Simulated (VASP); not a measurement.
Set up this calculation in VASP 6.6.1, as the native input.

```
Task                   : single point
Functional             : r2SCAN
Potentials or basis    : VASP PAW PBE potentials, release 64 (Ga_d, N)
Cutoff                 : 660 eV
k mesh                 : 12 × 12 × 6
Occupations            : gaussian, width 0.02 eV
Spin                   : no spin polarisation
Dipole correction      : no
Further INCAR settings : ALGO = Normal; EDIFF = 1e-06; NBANDS = 26
```

GaN:

```
Ga N
1.0
     3.21862    0.00000    0.00000
    -1.60931    2.78741    0.00000
     0.00000    0.00000    5.24354
Ga N
2 2
Direct
  0.33333 0.66667 0.00013
  0.66667 0.33333 0.50013
  0.33333 0.66667 0.37687
  0.66667 0.33333 0.87687
```

The input as run:

POSCAR

```
GaN
1.0
    3.2186221033      0.0000000000      0.0000000000
   -1.6093110517      2.7874085067      0.0000000000
    0.0000000000      0.0000000000      5.2435440617
Ga N
2 2
Direct
    0.3333333333      0.6666666667      0.0001330925
    0.6666666667      0.3333333333      0.5001330925
    0.3333333333      0.6666666667      0.3768669075
    0.6666666667      0.3333333333      0.8768669075
```

INCAR.step1

```
SYSTEM = GaN
PREC = Accurate
ENCUT = 660
ISMEAR = 0
SIGMA = 0.02
LREAL = .FALSE.
LASPH = .TRUE.
NELM = 120
NBANDS = 26
GGA = PE
ALGO = Normal
EDIFF = 1E-5
LWAVE = .TRUE.
LCHARG = .FALSE.
GGA_COMPAT = .FALSE.
```

INCAR.step2

```
SYSTEM = GaN
PREC = Accurate
ENCUT = 660
EDIFF = 1E-6
ISMEAR = 0
SIGMA = 0.02
LREAL = .FALSE.
LASPH = .TRUE.
NELM = 120
ALGO = Normal
ISIF = 2
LWAVE = .FALSE.
LCHARG = .TRUE.
METAGGA = R2SCAN
LMIXTAU = .TRUE.
LELF = .TRUE.
LVHAR = .TRUE.
NBANDS = 26
ISTART = 1
GGA_COMPAT = .FALSE.
```

KPOINTS

```
Automatic mesh
0
G
  12 12 6
  0 0 0
```

Potentials or basis: VASP PAW PBE potentials, release 64 (Ga_d, N).

Run with:

```console
$ cat potpaw_PBE.64/Ga_d/POTCAR potpaw_PBE.64/N/POTCAR > POTCAR
$ cp INCAR.step1 INCAR
$ mpirun -np 1 vasp_std > vasp.out
$ cp INCAR.step2 INCAR
$ mpirun -np 1 vasp_std > vasp.out
```

Results of the run:

The pressure is -5.2 GPa and the largest force is 0.003 eV/Å. The band gap on the k mesh is 2.11 eV.

Caveat: the cell stands under tension; the PAW data sets were made with another functional, which shifts forces and pressure a little.

Run time: 15 min on 1 thread of Intel Xeon 8259CL (shared host), peak memory 0.28 GiB.
